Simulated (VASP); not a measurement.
# Ge2Sb (P6/mmm) in VASP: notebook

The runs below take Ge2Sb through single point, relaxation of cell and atoms, with PBE.

Everything below comes from runs of VASP 6.6.1. Logs are shortened: lines on timing, memory, paths and dates and some standing lists are left out, and cuts for length are marked.

## (1) The cell of the first run

The structure is hexagonal, space group P6/mmm (No. 191). Conventional cell: a = 4.819 Å, b = 4.819 Å, c = 3.303 Å, α = 90.00°, β = 90.00°, γ = 120.00°. Ge (site symmetry -6m2) has 5 Ge at 2.78 to 3.30 Å and 6 Sb at 3.24 Å within 3.7 Å. Within 4.3 Å of Sb (site symmetry 6/mmm) lie 12 Ge at 3.24 Å and 2 Sb at 3.30 Å.

The cell was generated, and may not be a known phase.

## (2) Single point, PBE

INCAR

```
PREC = Accurate
ENCUT = 500
EDIFF = 1E-6
ISMEAR = 0
SIGMA = 0.1
LREAL = F
LASPH = T
NELM = 120
ALGO = Normal
ISIF = 2
LWAVE = F
LCHARG = F
GGA = PE
NBANDS = 24
GGA_COMPAT = F
```

KPOINTS

```
Automatic mesh
0
Gamma
  6 6 4
```

POSCAR

```
Ge2Sb
1.0
    4.8185737658     -0.0000000035      0.0000000000
   -2.4092868799      4.1730072929      0.0000000000
    0.0000000000      0.0000000000      3.3031143702
Ge Sb
2 1
Direct
    0.3333333333      0.6666666667      0.5000000000
    0.6666666667      0.3333333333      0.5000000000
    0.0000000000      0.0000000000      0.0000000000
```

Potentials or basis: VASP PAW PBE potentials, release 64 (Ge_d, Sb).

On the command line:

```
> cat potpaw_PBE.64/Ge_d/POTCAR potpaw_PBE.64/Sb/POTCAR > POTCAR
> mpirun -np 1 vasp_std > vasp.out
```

OUTCAR:

```text
PREC = Accurate
   ENCUT = 500
   EDIFF = 1E-6
   ISMEAR = 0
   LREAL = F
   LASPH = T
   NELM = 120
   ISIF = 2
   GGA = PE

 ion  position               nearest neighbor table
   1  0.333  0.667  0.500-   2 2.78   2 2.78   2 2.78   3 3.24   3 3.24   3 3.24   3 3.24   3 3.24
                             3 3.24
   2  0.667  0.333  0.500-   1 2.78   1 2.78   1 2.78   3 3.24   3 3.24   3 3.24   3 3.24   3 3.24
                             3 3.24
   3  0.000  0.000  0.000-   1 3.24   2 3.24   1 3.24   2 3.24   1 3.24   1 3.24   2 3.24   2 3.24
                             2 3.24   2 3.24   1 3.24   1 3.24

  LATTYP: Found a hexagonal cell.
 ALAT       =     4.8185737658
 C/A-ratio  =     0.6854962756

  Lattice vectors:

 A1 = (   4.8185737658,  -0.0000000035,   0.0000000000)
 A2 = (  -2.4092868799,   4.1730072929,   0.0000000000)
 A3 = (   0.0000000000,   0.0000000000,   3.3031143702)

Analysis of symmetry for initial positions (statically):
=====================================================================
 Subroutine PRICEL returns:
 Original cell was already a primitive cell.

 Routine SETGRP: Setting up the symmetry group for a
 hexagonal supercell.

 Subroutine GETGRP returns: Found 24 space group operations
 (whereof 24 operations were pure point group operations)
 out of a pool of 24 trial point group operations.

The static configuration has the point symmetry D_6h.

Analysis of symmetry for dynamics (positions and initial velocities):
=====================================================================
 Subroutine PRICEL returns:
 Original cell was already a primitive cell.

 Routine SETGRP: Setting up the symmetry group for a
 hexagonal supercell.

 Subroutine GETGRP returns: Found 24 space group operations
 (whereof 24 operations were pure point group operations)
 out of a pool of 24 trial point group operations.

The dynamic configuration has the point symmetry D_6h.

 Subroutine INISYM returns: Found 24 space group operations
 (whereof 24 operations are pure point group operations),
 and found     1 'primitive' translations

----------------------------------------------------------------------------------------

                                     Primitive cell

  volume of cell :      66.4188

  direct lattice vectors                    reciprocal lattice vectors
     4.818573766 -0.000000003  0.000000000     0.207530288  0.119817667  0.000000000
    -2.409286880  4.173007293  0.000000000     0.000000000  0.239635335  0.000000000
     0.000000000  0.000000000  3.303114370     0.000000000  0.000000000  0.302744588

  length of vectors
     4.818573766  4.818573766  3.303114370     0.239635335  0.239635335  0.302744588

  position of ions in fractional coordinates (direct lattice)
     0.333333333  0.666666667  0.500000000
     0.666666667  0.333333333  0.500000000
     0.000000000  0.000000000  0.000000000

  ion indices of the primitive-cell ions
   primitive index   ion index
                 1           1
                 2           2
                 3           3

----------------------------------------------------------------------------------------

 KPOINTS: Automatic mesh

Automatic generation of k-mesh.
 Grid dimensions read from file:
 generate k-points for:    6    6    4

 Generating k-lattice:

  Cartesian coordinates                     Fractional coordinates (reciprocal lattice)
     0.034588381  0.019969611  0.000000000     0.166666667  0.000000000  0.000000000
     0.000000000  0.039939222  0.000000000     0.000000000  0.166666667  0.000000000
     0.000000000  0.000000000  0.075686147     0.000000000  0.000000000  0.250000000

  Length of vectors
     0.039939222  0.039939222  0.075686147

  Shift w.r.t. Gamma in fractional coordinates (k-lattice)
     0.000000000  0.000000000  0.000000000

 Subroutine IBZKPT returns following result:
 ===========================================

 Found     21 irreducible k-points:

 Following reciprocal coordinates:
            Coordinates               Weight
  0.000000  0.000000  0.000000      1.000000
  0.166667  0.000000  0.000000      6.000000
  0.333333  0.000000  0.000000      6.000000
  0.500000  0.000000  0.000000      3.000000
  0.166667  0.166667  0.000000      6.000000
  0.333333  0.166667  0.000000     12.000000
[... 13 lines left out ...]
  0.333333  0.166667  0.500000     12.000000
  0.333333  0.333333  0.500000      2.000000
   k-points           NKPTS =     21   k-points in BZ     NKDIM =     21   number of bands    NBANDS=     24
   number of dos      NEDOS =    301   number of ions     NIONS =      3
   total plane-waves  NPLWV =  31104
   dimension x,y,z NGX =    36 NGY =   36 NGZ =   24
   dimension x,y,z NGXF=    72 NGYF=   72 NGZF=   48
   ions per type =               2   1
   NGX,Y,Z   is equivalent  to a cutoff of  12.42, 12.42, 12.08 a.u.
   NGXF,Y,Z  is equivalent  to a cutoff of  24.84, 24.84, 24.16 a.u.
 SYSTEM =  unknown system
   PREC   = accura    normal or accurate (medium, high low for compatibility)
   ISTART =      0    job   : 0-new  1-cont  2-samecut
   ICHARG =      2    charge: 1-file 2-atom 10-const
   ISPIN  =      1    spin polarized calculation?
   LNONCOLLINEAR =      F non collinear calculations
   LSORBIT =      F    spin-orbit coupling
   LASPH  =      T    aspherical Exc in radial PAW
   ENCUT  =  500.0 eV  36.75 Ry    6.06 a.u.   8.79  8.79  6.02*2*pi/ulx,y,z
   NELM   =    120;   NELMIN=  2; NELMDL= -5     # of ELM steps
   EDIFF  = 0.1E-05   stopping-criterion for ELM
   LREAL  =      F    real-space projection
   EDIFFG = 0.1E-04   stopping-criterion for IOM
   NSW    =      0    number of steps for IOM
   IBRION =     -1    ionic relax: 0-MD 1-quasi-New 2-CG
   NFREE  =      0    steps in history (QN), initial steepest desc. (CG)
   ISIF   =      2    stress and relaxation
   ISYM   =      2    0-nonsym 1-usesym 2-fastsym
   POTIM  = 0.5000    time-step for ionic-motion
   TEBEG  =    0.0;   TEEND  =   0.0 temperature during run
   PSTRESS=    0.0 pullay stress
   NELECT =      33.0000    total number of electrons
   NUPDOWN=      -1.0000    fix difference up-down
   EMIN   =  10.00;   EMAX   =-10.00  energy-range for DOS
   EFERMI =   0.00;   METHOD = LEGACY
   ISMEAR =     0;   SIGMA  =   0.10  broadening in eV -4-tet -1-fermi 0-gaus
   EFERMI_NEDOS =   21; number of points for ismear=-14 and -15
   IALGO  =     38    algorithm
   IMIX   =      4    mixing-type and parameters
     AMIX     =   0.40;   BMIX     =  1.00
     AMIX_MAG =   1.60;   BMIX_MAG =  1.00
  volume/ion in A,a.u.               =      22.14       149.41
  Fermi-wavevector in a.u.,A,eV,Ry     =   1.296629  2.450273 22.874750  1.681247
  Thomas-Fermi vector in A             =   2.428073
   LORBIT       =      0    0 simple, 1 ext, 2 COOP (PROOUT), +10 PAW based schemes
   GGA     = PE    functional components
   LHFCALC =     F    Hartree Fock is set to
   AEXX    =    0.0000 exact exchange contribution
   IVDW    =     0    specifies the selected vdW correction
   LEPSILON=     F    determine dielectric tensor
   LRPA    =     F    only Hartree local field effects (RPA)
 non-spin polarized calculation
 Gauss-broadening in eV      SIGMA  =   0.10
  energy-cutoff  :      500.00
  volume of cell :       66.42
 maximum number of plane-waves:      1704
 NGX is ok and might be reduce to    36
   NGX = 17   NGY = 17   NGZ = 13

 number of electron      33.0000040 magnetization

 Free energy of the ion-electron system (eV)
  ---------------------------------------------------
  ext. energy  EPLUGINS =         0.00000000
  ---------------------------------------------------
  free energy    TOTEN  =       -12.25848462 eV

  energy without entropy =      -12.25451303  energy(sigma->0) =      -12.25649883

 E-fermi :   7.0587     XC(G=0): -10.7223

 val. band max:        6.9996672425   @ k =   0.0000   0.0000   0.5000
 cond. band min:       7.2281792114   @ k =   0.1667   0.1667   0.5000
 fundamental gap:      0.2285119690
 Fermi energy:         7.0587106928

 k-point     1 :       0.0000    0.0000    0.0000
  band No.  band energies     occupation
      1     -17.6077      2.00000
      2     -17.5595      2.00000
      3     -17.5595      2.00000
      4     -17.5589      2.00000
      5     -17.5589      2.00000
      6     -17.5378      2.00000
[... 16 lines left out ...]
     23      15.1393      0.00000
     24      18.8404      0.00000

 k-point     2 :       0.1667    0.0000    0.0000
  band No.  band energies     occupation
      1     -17.6066      2.00000
      2     -17.5722      2.00000
      3     -17.5697      2.00000
      4     -17.5598      2.00000
      5     -17.5571      2.00000
      6     -17.5338      2.00000
[... 16 lines left out ...]
     23      14.5132      0.00000
     24      17.6779      0.00000

 k-point     3 :       0.3333    0.0000    0.0000
  band No.  band energies     occupation
      1     -17.6039      2.00000
      2     -17.5883      2.00000
      3     -17.5837      2.00000
      4     -17.5614      2.00000
      5     -17.5528      2.00000
      6     -17.5332      2.00000
[... 16 lines left out ...]
     23      13.0601      0.00000
     24      15.5128      0.00000

 k-point     4 :       0.5000    0.0000    0.0000
  band No.  band energies     occupation
      1     -17.6017      2.00000
      2     -17.5956      2.00000
      3     -17.5893      2.00000
      4     -17.5621      2.00000
      5     -17.5500      2.00000
      6     -17.5337      2.00000
[... 16 lines left out ...]
     23      13.8286      0.00000
     24      15.0584      0.00000

 k-point     5 :       0.1667    0.1667    0.0000
  band No.  band energies     occupation
      1     -17.6048      2.00000
      2     -17.5835      2.00000
      3     -17.5823      2.00000
      4     -17.5613      2.00000
      5     -17.5535      2.00000
      6     -17.5298      2.00000
[... 370 lines left out ...]
 k-point    19 :       0.1667    0.1667    0.5000
  band No.  band energies     occupation
      1     -17.5866      2.00000
      2     -17.5758      2.00000
      3     -17.5731      2.00000
      4     -17.5706      2.00000
      5     -17.5669      2.00000
      6     -17.5374      2.00000
[... 16 lines left out ...]
     23      13.6137      0.00000
     24      14.9432      0.00000

 k-point    20 :       0.3333    0.1667    0.5000
  band No.  band energies     occupation
      1     -17.5976      2.00000
      2     -17.5786      2.00000
      3     -17.5781      2.00000
      4     -17.5697      2.00000
      5     -17.5612      2.00000
      6     -17.5434      2.00000
[... 16 lines left out ...]
     23      14.6219      0.00000
     24      16.1609      0.00000

 k-point    21 :       0.3333    0.3333    0.5000
  band No.  band energies     occupation
      1     -17.6032      2.00000
      2     -17.5796      2.00000
      3     -17.5734      2.00000
      4     -17.5734      2.00000
      5     -17.5522      2.00000
      6     -17.5522      2.00000
[... 16 lines left out ...]
     23      14.8421      0.00000
     24      17.9307      0.00000

------------------------ aborting loop because EDIFF is reached ----------------------------------------

  FORCE on cell =-STRESS in cart. coord.  units (eV):
  Direction    XX          YY          ZZ          XY          YZ          ZX
  --------------------------------------------------------------------------------------
  -------------------------------------------------------------------------------------
  Total       -0.1793703     -0.1793703     -0.0895280      0.0000000      0.0000000      0.0000000
  in kB       -4.3268290     -4.3268290     -2.1596240      0.0000000      0.0000000      0.0000000
  external PRESSURE =      -3.6044273 kB  Pullay stress =       0.0000000 kB

 VOLUME and BASIS-vectors are now :
 -----------------------------------------------------------------------------
  energy-cutoff  :      500.00
  volume of cell :       66.42
      direct lattice vectors                 reciprocal lattice vectors
     4.818573766 -0.000000003  0.000000000     0.207530288  0.119817667  0.000000000
    -2.409286880  4.173007293  0.000000000     0.000000000  0.239635335  0.000000000
     0.000000000  0.000000000  3.303114370     0.000000000  0.000000000  0.302744588

 POSITION                                       TOTAL-FORCE (eV/Angst)
 -----------------------------------------------------------------------------------
      0.00000      2.78200      1.65156         0.000000      0.000000     -0.000000
      2.40929      1.39100      1.65156        -0.000000     -0.000000      0.000000
      0.00000      0.00000      0.00000         0.000000      0.000000      0.000000
 -----------------------------------------------------------------------------------
    total drift:                                0.000000      0.000000     -0.000000

  FREE ENERGIE OF THE ION-ELECTRON SYSTEM (eV)
  ---------------------------------------------------
  free  energy   TOTEN  =       -12.2584846242 eV

  energy  without entropy=      -12.2545130327  energy(sigma->0) =      -12.25649883
```

It took 18 s on 1 thread of Intel Xeon 8481C, shared host; peak memory 0.19 GiB.

Results:

```
Free energy            : -12.2585 eV
Pressure               : -0.4 GPa
Band gap on the k mesh : zero (an odd number of electrons rules out a gap without spin polarisation)
```

Stress tensor (GPa, compression positive):
```
-0.43  0.00  0.00
 0.00 -0.43  0.00
 0.00  0.00 -0.22
```

Levels at points of the mesh, in eV from the Fermi level:
| k point | band 15 | band 16 | band 17 | band 18 | band 19 | band 20 |
| --- | --- | --- | --- | --- | --- | --- |
| (0.00, 0.00, 0.00) | -2.93 | -2.62 | -2.62 | 0.70 | 4.79 | 6.43 |
| (0.50, 0.00, 0.00) | 1.25 | 1.53 | 2.63 | 2.86 | 3.09 | 3.86 |
| (0.00, 0.00, 0.50) | -1.27 | -1.17 | -1.17 | -0.06 | -0.06 | 0.48 |
| (0.50, 0.00, 0.50) | -3.60 | -2.31 | -1.31 | -0.81 | 3.65 | 4.66 |

Caveat: the k points lie up to 0.48 Å⁻¹ apart, too coarse for converged energies and pressures of a metal; spin-orbit coupling is left out, which moves the levels of the heavy elements; an odd number of electrons without spin polarisation forces a metal; a magnetic or distorted state may lie lower.

## (3) Relaxation of cell and atoms, PBE

INCAR

```
SYSTEM = Ge2Sb
ALGO = Normal ; EDIFF = 1E-7
EDIFFG = -0.04 ; ENCUT = 500
GGA = PE ; GGA_COMPAT = .FALSE.
IBRION = 2 ; ISIF = 3
ISMEAR = 0 ; LASPH = .TRUE.
LCHARG = .FALSE. ; LREAL = .FALSE.
LWAVE = .FALSE. ; NELM = 120
NELMIN = 4 ; NSW = 90
PREC = Accurate ; SIGMA = 0.1
```

KPOINTS

```
k-points
0
G
  6 6 6
  0 0 0
```

POSCAR

```
Ge2Sb
1.0
    4.8185737658      0.0000000000      0.0000000000
   -2.4092868829      4.1730072912      0.0000000000
    0.0000000000      0.0000000000      3.3031143702
Ge Sb
2 1
Direct
    0.3333333333      0.6666666667      0.5000000000
    0.6666666667      0.3333333333      0.5000000000
    0.0000000000      0.0000000000      0.0000000000
```

Potentials or basis: VASP PAW PBE potentials, release 64 (Ge_d, Sb).

On the command line:

```
> cat potpaw_PBE.64/Ge_d/POTCAR potpaw_PBE.64/Sb/POTCAR > POTCAR
> mpirun -np 1 vasp_std > vasp.out
```

Run time: 52 s. Hardware: 1 thread of Intel Xeon 8481C, shared host; peak memory 0.2 GiB.

Results (log left out):

* Free energy: -12.2062 eV
* Relaxed volume: 22.06 Å³/atom
* Relaxed cell: a = 4.854 Å, b = 4.854 Å, c = 3.244 Å, α = 90.00°, β = 90.00°, γ = 120.00°
* Space group after relaxing (to 0.1 Å): P6/mmm (No. 191)
* Energy gained by relaxing: 3.3 meV/atom
* Ionic steps: 3
* Pressure after relaxing: -0.1 GPa
* Band gap on the k mesh: zero (an odd number of electrons rules out a gap without spin polarisation)

Stress tensor (GPa, compression positive):
```
-0.01  0.00  0.00
 0.00 -0.01  0.00
 0.00  0.00 -0.15
```

The path:
```csv
step,energy change (eV),largest force (eV/Å),pressure (GPa),volume (Å³)
1,0.0000,0.0000,-0.11,66.42
2,-0.0085,0.0000,-0.10,66.27
3,-0.0100,0.0000,-0.06,66.19
```

Final structure:
```yaml
crystal:
  lattice:
    - [4.85406, 0.00000, 0.00000]
    - [-2.42703, 4.20374, 0.00000]
    - [0.00000, 0.00000, 3.24357]
  atoms:
    - { symbol: Ge, position: [0.33333, 0.66667, 0.50000] }
    - { symbol: Ge, position: [0.66667, 0.33333, 0.50000] }
    - { symbol: Sb, position: [0.00000, 0.00000, 0.00000] }
```

Levels at points of the mesh, in eV from the Fermi level:
| k point | band 13 | band 14 | band 15 | band 16 | band 17 | band 18 | band 19 | band 20 |
| --- | --- | --- | --- | --- | --- | --- | --- | --- |
| (0.00, 0.00, 0.00) | -5.73 | -3.22 | -3.22 | -2.85 | -2.85 | 0.95 | 4.98 | 6.53 |
| (0.50, 0.00, 0.00) | -7.45 | -5.25 | 0.95 | 1.26 | 2.61 | 2.85 | 3.28 | 3.49 |
| (0.00, 0.00, 0.50) | -3.81 | -1.91 | -1.56 | -1.27 | -1.27 | -0.22 | -0.22 | 0.10 |
| (0.50, 0.00, 0.50) | -7.48 | -4.84 | -3.84 | -2.39 | -1.60 | -0.96 | 3.37 | 4.33 |

Caveat: the highest band is partly filled, so the run has too few bands; spin-orbit coupling is left out, which moves the levels of the heavy elements; an odd number of electrons without spin polarisation forces a metal; a magnetic or distorted state may lie lower.

(Part 1 of 2 ends here.)

The gap in the log of VASP goes by the Fermi energy; the results here count the filled bands.